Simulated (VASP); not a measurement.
CaF2, 3 atoms in the cell. Symmetry: I4/mmm, No. 139, tetragonal system. The conventional cell has a = 3.635 Å, b = 3.635 Å, c = 6.168 Å, α = 90.00°, β = 90.00°, γ = 90.00°. Within 3.1 Å of Ca (site symmetry 4/mmm) lie 8 F at 2.38 Å. F (site symmetry -4m2) has 4 Ca at 2.38 Å and 6 F at 2.57 to 3.08 Å within 3.1 Å.  This cell differs from its parent crystal: ratio of the length along z to the lengths across it x 1.2, volume and fractional coordinates fixed.

```yaml
Program: VASP 6.6.1
Task: single point
Functional: PBE
Potentials_or_basis: VASP PAW PBE potentials, release 64 (Ca_sv, F)
Cutoff: 600 eV
k_mesh: 10 × 10 × 10
Occupations: gaussian, width 0.05 eV
Spin: no spin polarisation
Dipole_correction: no
Further_INCAR_settings: ALGO = Normal; EDIFF = 1e-06; NBANDS = 19
```

Potentials or basis: VASP PAW PBE potentials, release 64 (Ca_sv, F).

Run with:

```console
$ cat potpaw_PBE.64/Ca_sv/POTCAR potpaw_PBE.64/F/POTCAR > POTCAR
$ mpirun -np 1 vasp_std > vasp.out
```

Hardware: 1 thread of Intel Xeon 8259CL, on a shared host.

How long does it take, and how much memory?

Run time: 2.4 min on 1 thread of Intel Xeon 8259CL (shared host), peak memory 0.24 GiB. Counts: scf iterations 13, k points 102.
